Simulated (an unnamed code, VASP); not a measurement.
**Two plane-wave programs on TeO4**

```
CELL_PARAMETERS angstrom
-2.81316 2.81316 2.81316
2.81316 -2.81316 2.81316
2.81316 2.81316 -2.81316
ATOMIC_POSITIONS crystal
Te 0.00000 0.00000 0.00000
O 0.34960 0.34960 0.34960
O 0.65040 0.00000 0.00000
O 0.00000 0.00000 0.65040
O 0.00000 0.65040 0.00000
```

Change from the starting cell: species swapped into the GeF4 type (I-43m, No. 217).

Alike in both runs: task relaxation of cell and atoms; functional PBE; k mesh 4 × 4 × 4; occupations gaussian, width 0.2 eV; no spin polarisation.

|  | VASP | unnamed code |
| --- | --- | --- |
| version | VASP 6.6.1 | unnamed code |
| potentials or method | VASP PAW PBE potentials, release 64 (Te, O) | scalar-relativistic, plane waves, PAW |
| plane-wave cutoff (eV) | 600 | 420 |
| valence electrons in the cell | 30 | 40 |

VASP gave:

* gap on the k mesh at the Fermi level, each at its own relaxed structure (eV): none
* relaxed volume (Å³/atom): 14.21
* relaxed length of the cell vector where the two differ most in proportion (Å): 4.519

Estimate the unnamed code's values.

gap on the k mesh at the Fermi level, each at its own relaxed structure (eV): none; relaxed volume (Å³/atom): 15.50; relaxed length of the cell vector where the two differ most in proportion (Å): 4.652.

A gap of «none» marks a metal or a gap that the smearing closes. One of these differences is far larger than is usual between the two programs; its cause wasn't traced. VASP's potentials hold 30 valence electrons a cell and the unnamed code's 40, so a difference there can come from the potentials and not from the codes.

The k mesh is coarse, so the values compare programs but aren't converged. Spin-orbit coupling is off throughout. Noted on VASP's run: the volume moved by over 15 %.

Time and hardware:

|  | VASP | unnamed code |
| --- | --- | --- |
| wall time | not given | 11 s |
| run on | 1 core | 1 thread |
| processor | Intel Xeon 8259CL | AMD EPYC 7R43 (Zen 3) |
| launch command | `mpirun -np 1 vasp_std > vasp.out` | `dft run input.yaml --threads 1 --pin off --max-ram 2560MiB --backend cpu --events-out ev --progress --plain --runs-dir out` |

Each run was timed once on a host shared with other jobs, which can slow it. The unnamed code's time covers its whole relaxation, of 5 steps. The unnamed code was a development build. These times show the scale of the cost.
